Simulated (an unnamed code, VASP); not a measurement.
Rh in VASP and in the unnamed code

```
Rh
1.0
    -1.53582    1.53582    1.53582
     1.53582   -1.53582    1.53582
     1.53582    1.53582   -1.53582
Rh
1
Direct
  0.00000 0.00000 0.00000
```

Alike in both runs: task relaxation of cell and atoms; functional PBE; k mesh 19 × 19 × 19; occupations fermi-dirac, width 0.05 eV; non-collinear spin, spin-orbit coupling.

```csv
,VASP,unnamed code
version,VASP 6.6.1,unnamed code
potentials or method,"VASP PAW PBE potentials, release 64 (Rh_pv), cutoff 500 eV",all-electron LAPW
```

|  | VASP | unnamed code | unnamed code less VASP |
| --- | --- | --- | --- |
| relaxed volume (Å³/atom) | 14.50 | 14.49 | -0.016 |
| relaxed length of the cell vector where the two differ most in proportion (Å) | 2.661 | 2.660 | -0.0010 |

The unnamed code ran all-electron here, and VASP with PAW potentials.

Cost of the runs:

- unnamed code: 239 s of wall time on 2 threads of an Arm Neoverse V2, started by `dft run input.yaml --threads 2 --pin off --max-ram 5120MiB --backend cpu --events-out ev --progress --plain --runs-dir out`.

Each run was timed once on a shared host, so it is rough. The unnamed code's time covers its whole relaxation, of 4 steps. The unnamed code was a development build.
